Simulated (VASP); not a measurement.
Set up this calculation in VASP 6.6.1, as the native input.

| Quantity | Value |
| --- | --- |
| Task | single point |
| Functional | PBEsol |
| Potentials or basis | VASP PAW PBE potentials, release 64 (O, H, Mg, Cl) |
| Cutoff | 520 eV |
| k mesh | 1 × 1 × 1 |
| Occupations | fermi-dirac, width 0.05 eV |
| Spin | no spin polarisation |
| Dipole correction | no |
| Further INCAR settings | LREAL = Auto; ALGO = Normal; EDIFF = 1e-06; NBANDS = 70 |

The structure of MgH20Cl2O10 lies in POSCAR:

```
MgH20Cl2O10
1.0
    7.3839930000      0.0000000000      0.0000000000
    0.0000000000      7.3839930000      0.0000000000
    0.0000000000      0.0000000000      7.3839930000
O H Mg Cl
10 20 1 2
Direct
    0.6487411350      0.2680934286      0.0662514171
    0.0873240264     -0.2077737614      0.1600218202
    0.2906151184      0.5228742768      0.5223054789
    0.3732939617      0.4695968699      0.1498647141
    0.5762193978      0.8057429090      0.1216550449
    0.9043751802      0.0716685403      0.9139905739
    0.2723594131      0.2557153020      0.7753393049
    0.5628661891      0.5743775759      0.8086410699
    0.7435272487      0.5896674062      0.3618502889
    0.3018014779      0.9959110200      0.3509618712
    0.7091556019      0.3112408151     -0.0377031777
    0.6820293573      0.1381230995      0.0642335387
    0.1453278734     -0.1192308823      0.2403577577
    0.0018011935     -0.1280337075      0.0975623893
    0.2116063761      0.6037112982      0.5848597094
    0.2509346908      0.3995263809      0.5689604527
    0.3629607991      0.5142339653      0.2810674387
    0.4647214590      0.3780745729      0.1134345604
    0.6694210030      0.7748653066      0.0320829123
    0.5771944800      0.6913738949      0.2110375782
    0.9826526109     -0.0198402138      0.8678908553
    0.9541856283      0.1678360204      0.8421866055
    0.2680934286      0.3424434449      0.8747435161
    0.2919152280      0.1231853822      0.8000143012
    0.5063926794      0.5488629255      0.6901414993
    0.6865526552      0.5283861997      0.8022217789
    0.7972109399      0.7124600470      0.4007316908
    0.8195024020      0.4763141027      0.3979147868
    0.4229825245      0.9891531587      0.2994314865
    0.3131638938      1.0124603314      0.4774787842
    0.2759347145      0.6509215271     -0.0123104125
    0.2335186396      0.8652906361      0.7595754763
    0.9656834723      0.5088710133      0.8328420680
```

These files were run (other wordings do the same):

INCAR

```
PREC     = Accurate       # precision mode
ENCUT    = 520            # plane-wave cutoff, eV
EDIFF    = 1E-6           # SCF threshold, eV
ISMEAR   = -1             # smearing method
SIGMA    = 0.05           # smearing width, eV
LREAL    = Auto         
LASPH    = True           # aspherical terms in the spheres
NELM     = 120            # most SCF steps
ALGO     = Normal         # electronic algorithm
ISIF     = 2              # what is computed and relaxed
LWAVE    = False          # write WAVECAR
LCHARG   = False          # write CHGCAR
GGA      = PS             # functional
NBANDS   = 70             # bands
GGA_COMPAT= False
```

KPOINTS

```
regular mesh
0
Gamma
  1 1 1
```

Potentials or basis: VASP PAW PBE potentials, release 64 (O, H, Mg, Cl).

Launch:

```bash
$ cat potpaw_PBE.64/O/POTCAR potpaw_PBE.64/H/POTCAR potpaw_PBE.64/Mg/POTCAR potpaw_PBE.64/Cl/POTCAR > POTCAR
$ mpirun -np 1 vasp_gam > vasp.out
```

It gave:

- Pressure: -0.3 GPa
- Largest force: 2.915 eV/Å
- Band gap on the k mesh: 3.76 eV

Caveat: the k points lie up to 0.85 Å⁻¹ apart; the PAW data sets were made with another functional, which shifts forces and pressure a little.

Wall time 110 s on 1 thread of Intel(R) Xeon(R) Processor (Emerald Rapids), with other jobs on the host, peak memory 0.4 GiB.
